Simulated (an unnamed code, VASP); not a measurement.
# One calculation of Si, two programs

```
CELL_PARAMETERS angstrom
-1.31704 1.46466 1.88190
1.31704 -1.46466 1.88190
1.31704 1.46466 -1.88190
ATOMIC_POSITIONS crystal
Si 0.00000 0.00000 0.00000
```

Alike in both runs: task relaxation of cell and atoms; functional PBE; k mesh 28 × 28 × 28; occupations gaussian, width 0.1 eV; no spin polarisation.

```csv
,VASP,unnamed code
version,VASP 6.6.1,unnamed code
potentials or method,"VASP PAW PBE potentials, release 64 (Si)","scalar-relativistic, plane waves, PAW"
plane-wave cutoff (eV),600,420
valence electrons in the cell,4,4
```

```csv
,VASP,unnamed code,unnamed code less VASP
"gap on the k mesh at the Fermi level, each at its own relaxed structure (eV)",none,none,-
relaxed volume (Å³/atom),14.51,14.50,-0.003
relaxed length of the cell vector where the two differ most in proportion (Å),2.688,2.688,-0.0005
```

A gap of «none» marks a metal or a gap that the smearing closes.

How long it took:

- unnamed code: 10 min of wall time on 1 thread of an Intel Xeon at 2.5 GHz (Skylake/Cascade Lake), started by `dft run input.yaml --threads 1 --pin off --max-ram 2560MiB --backend cpu --events-out ev --progress --plain --runs-dir out`.

Each time is that of a single run on a shared host, so it is rough. The unnamed code's time covers its whole relaxation, of 11 steps. The unnamed code was a development build.
